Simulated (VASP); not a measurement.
Hf7TiO16, 24 atoms in the cell. The structure is orthorhombic, space group P222 (No. 16). Conventional cell: a = 5.081 Å, b = 5.081 Å, c = 10.442 Å, α = 90.00°, β = 90.00°, γ = 90.00°. Ti (site symmetry 222) has 4 O at 1.86 Å within 2.5 Å. Within 2.8 Å of Hf (site symmetry 222) lie 8 O at 2.08 to 2.37 Å. Within 2.7 Å of Hf (site symmetry 2) lie 8 O at 2.07 to 2.43 Å. Within 2.9 Å of Hf (site symmetry 222) lie 8 O at 2.19 to 2.24 Å. Within 2.7 Å of Hf (site symmetry 222) lie 8 O at 2.05 to 2.45 Å. Within 2.7 Å of Hf (site symmetry 2) lie 8 O at 2.07 to 2.42 Å. O (site symmetry 1) has 1 Ti at 1.86 Å and 3 Hf at 2.24 to 2.43 Å and 6 O at 2.58 to 2.71 Å within 2.8 Å. Within 2.7 Å of O (site symmetry 1) lie 4 Hf at 2.05 to 2.41 Å and 6 O at 2.58 to 2.63 Å. 

| Quantity | Value |
| --- | --- |
| Program | VASP 6.6.1 |
| Task | single point |
| Functional | PBE |
| Potentials or basis | VASP PAW PBE potentials, release 64 (Ti_sv, Hf_pv, O) |
| Cutoff | 600 eV |
| k mesh | 2 × 4 × 4 |
| Occupations | gaussian, width 0.1 eV |
| Spin | no spin polarisation |
| Dipole correction | no |
| Further INCAR settings | ALGO = Normal; EDIFF = 1e-06; NBANDS = 107 |

Potentials or basis: VASP PAW PBE potentials, release 64 (Ti_sv, Hf_pv, O).

Run with:

```bash
$ cat potpaw_PBE.64/Ti_sv/POTCAR potpaw_PBE.64/Hf_pv/POTCAR potpaw_PBE.64/O/POTCAR > POTCAR
$ mpirun -np 1 vasp_std > vasp.out
```

Hardware: 1 thread of Intel Xeon 8259CL (shared host).

How long does it take, and how much memory?

It took 29 min on 1 thread of Intel Xeon 8259CL, with other jobs on the host, peak memory 0.7 GiB. Counts: scf iterations 18, k points 18.
